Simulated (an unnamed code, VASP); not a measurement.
## Two plane-wave programs on Ir

File INCAR:

```
PREC = Accurate ; ENCUT = 500
EDIFF = 1E-6 ; ISMEAR = 0
SIGMA = 0.15 ; LREAL = F
LASPH = T ; NELM = 120
ALGO = Normal ; ISIF = 2
LWAVE = F ; LCHARG = F
NBANDS = 14 ; GGA_COMPAT = F
```

Contents of KPOINTS:

```
regular mesh
0
Gamma
  22 22 22
```

Contents of POSCAR:

```
Ir
1.0
    0.0000000000      1.8709334088      1.8709334088
    1.8709334088      0.0000000000      1.8709334088
    1.8709334088      1.8709334088      0.0000000000
Ir
1
Direct
    0.0000000000      0.0000000000      0.0000000000
```

Input for the unnamed code:

```yaml
crystal:
  lattice:
    - [0.0, 1.8709334088, 1.8709334088]
    - [1.8709334088, 0.0, 1.8709334088]
    - [1.8709334088, 1.8709334088, 0.0]
  atoms:
    - { symbol: Ir, position: [0.0, 0.0, 0.0] }
basis:
  ecutwfc: 420
kpoints:
  mp_grid: { grid: [22, 22, 22] }
hamiltonian:
  xc: lda
  pseudopotentials: { kind: paw, paw: { folder: soft_1 } }
scf:
  occupations: { method: gaussian, width: 0.15 }
output:
  forces: true
  stress: true
  eigenvalues: true
```

Alike in both runs: task single point; functional LDA; k mesh 22 × 22 × 22; occupations gaussian, width 0.15 eV; no spin polarisation.

```csv
,VASP,unnamed code
version,VASP 6.6.1,unnamed code
potentials or method,"VASP PAW LDA potentials, release 64 (Ir_sv_GW), cutoff 500 eV","scalar-relativistic, plane waves, PAW"
valence electrons in the cell,17,17
```

VASP gave:

| Quantity | Value |
| --- | --- |
| gap on the k mesh at the Fermi level (eV) | none |
| pressure (GPa) | 24.0 |

Problem. Which values does the unnamed code return?

Solution. gap on the k mesh at the Fermi level (eV): none; pressure (GPa): 25.7.

LDA's correlation is that of Perdew and Zunger in VASP and of Perdew and Wang (1992) in the unnamed code. A gap of «none» marks a metal or a gap that the smearing closes.

Neither program's run includes spin-orbit coupling.

Time and hardware:

|  | unnamed code | VASP |
| --- | --- | --- |
| wall time | 3.1 s | not given |
| run on | 1 thread | 1 core |
| processor | Intel Xeon Platinum 8223CL (Skylake/Cascade Lake) | Intel Xeon 6975P-C (Granite Rapids) |
| launch command | `dft run input.yaml --threads 1 --pin off --max-ram 2048MiB --backend cpu --events-out ev --progress --plain --runs-dir out` | `mpirun -np 1 vasp_std > vasp.out` |

Each run was timed once on a shared host, so it is rough. A time includes anything else that the run computed. The unnamed code was a development build. These times show the scale of the cost.
